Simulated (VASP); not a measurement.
Write the native input for VASP 6.6.1 that does the following.

```yaml
Task: electric field gradients
Functional: PBE
Potentials_or_basis: VASP PAW PBE potentials, release 64 (Cd)
Cutoff: 520 eV
k_mesh: 9 × 9 × 9
Occupations: fermi-dirac, width 0.08 eV
Spin: no spin polarisation
Dipole_correction: no
Further_INCAR_settings: ALGO = Normal; EDIFF = 1e-08; NBANDS = 19
```

The structure of Cd lies in POSCAR:

```
Cd
1.0
    0.0000000000      3.2833788727      3.2833788727
    3.2833788727      0.0000000000      3.2833788727
    3.2833788727      3.2833788727      0.0000000000
Cd
2
Direct
    0.0000000000      0.0000000000      0.0000000000
    0.2500000000      0.2500000000      0.2500000000
```

This cell differs from its parent crystal: volume scaled by 0.95.

The input as run:

INCAR

```
SYSTEM = Cd
PREC = Accurate
ENCUT = 520
EDIFF = 1E-8
ISMEAR = -1
SIGMA = 0.08
LREAL = .False.
LASPH = .True.
NELM = 60
ALGO = Normal
ISIF = 2
LWAVE = .False.
LCHARG = .False.
GGA = PE
LEFG = .True.
NBANDS = 19
```

KPOINTS

```
regular mesh
0
Gamma
  9 9 9
  0 0 0
```

Potentials or basis: VASP PAW PBE potentials, release 64 (Cd).

Run with:

```console
$ cat potpaw_PBE.64/Cd/POTCAR > POTCAR
$ mpirun -np 1 vasp_std > vasp.out
```

Results of the run:

```
Pressure               : 1.0 GPa
Band gap on the k mesh : zero (band 12 reaches 4.75 eV, above the bottom of band 13 at -0.18 eV)
```

Caveat: without QUAD_EFG the Cq values of the log hold for a quadrupole moment of 1 mb, not for the nuclei.

Wall time 36 s on 1 thread of Intel(R) Xeon(R) Platinum 8488C (Sapphire Rapids), on a shared host, peak memory 0.21 GiB.
